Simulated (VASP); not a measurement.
Crystal: Na.

```
Na
1.0
    -1.88829    1.88829    2.63728
     1.88829   -1.88829    2.63728
     1.88829    1.88829   -2.63728
Na
1
Direct
  0.00000 0.00000 0.00000
```

```yaml
Program: VASP 6.6.1
Task: relaxation of cell and atoms
Functional: LDA
Potentials_or_basis: VASP PAW LDA potentials, release 64 (Na_pv)
Cutoff: 500 eV
k_mesh: 7 × 7 × 8
Occupations: gaussian, width 0.1 eV
Spin: no spin polarisation
```

At the start: pressure -0.9 GPa; volume 37.61 Å³/atom.

How do energy, volume and symmetry change on relaxing?

Over 10 steps the energy falls by 14.4 meV/atom and the volume is 33.26 Å³/atom (-11.6 %); space group Fm-3m (No. 225, to 0.1 Å) before, I4/mmm (No. 139, to 0.1 Å).

The path:
```
step  energy change (eV)  largest force (eV/Å)  pressure (GPa)  volume (Å³)
   1              0.0000                0.0000           -0.91        37.61
   2             -0.0059                0.0000           -0.73        36.46
   3             -0.0135                0.0000            0.01        33.13
   4             -0.0136                0.0000            0.04        33.13
   5             -0.0139                0.0000            0.05        33.12
   6             -0.0143                0.0000            0.05        33.10
   7             -0.0144                0.0000            0.04        33.09
   8             -0.0144                0.0000            0.06        33.10
   9             -0.0144                0.0000           -0.03        33.39
  10             -0.0144                0.0000            0.01        33.26
```

Final structure:
```
Na
1.0
    -1.78366    1.78366    2.61358
     1.78366   -1.78366    2.61358
     1.78366    1.78366   -2.61358
Na
1
Cartesian
  0.0000 0.0000 0.0000
```

Time and hardware: the LDA cell relaxation behind this took 1.9 min (wall time) on one MPI rank of Intel Xeon 8481C. Launch command: `mpirun -np 1 vasp_std > vasp.out`. The host was shared with other jobs, which can slow a run.
